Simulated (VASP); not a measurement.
A run of VASP 6.6.1 is set up as follows.

Contents of INCAR:

```
SYSTEM = Li
ALGO = Normal
EDIFF = 1E-6
ENCUT = 750
GGA = PS
GGA_COMPAT = .FALSE.
ISIF = 2
ISMEAR = 1
LASPH = .TRUE.
LCHARG = .FALSE.
LREAL = .FALSE.
LWAVE = .FALSE.
NBANDS = 10
NELM = 120
PREC = Accurate
SIGMA = 0.2
```

The input KPOINTS:

```
k-points
0
G
  13 13 7
  0 0 0
```

File POSCAR:

```
Li
1.0
    3.1317400000      0.0000000000      0.0000000000
   -1.5658700000      2.7121663667      0.0000000000
    0.0000000000      0.0000000000      5.0930000000
Li
2
Direct
    0.3333333333      0.6666666667      0.2500000000
    0.6666666667      0.3333333333      0.7500000000
```

Potentials or basis: VASP PAW PBE potentials, release 64 (Li_sv).

Run with:

```bash
$ cat potpaw_PBE.64/Li_sv/POTCAR > POTCAR
$ mpirun -np 1 vasp_std > vasp.out
```

Task: Estimate the pressure.

Result: -0.9 GPa.

Task: Predict the band gap on the k mesh.

Result: Zero (bands 3 and 4 overlap by 3.62 eV).

Stress tensor (GPa, compression positive):
```
-1.05  0.00  0.00
 0.00 -1.05  0.00
 0.00  0.00 -0.68
```

Caveat: the PAW data sets were made with another functional, which shifts forces and pressure a little.

Run time: the PBEsol single point behind this (2 atoms in its input) took 36 s of wall time on one MPI rank of Intel Xeon (Emerald Rapids). The host was shared with other jobs.
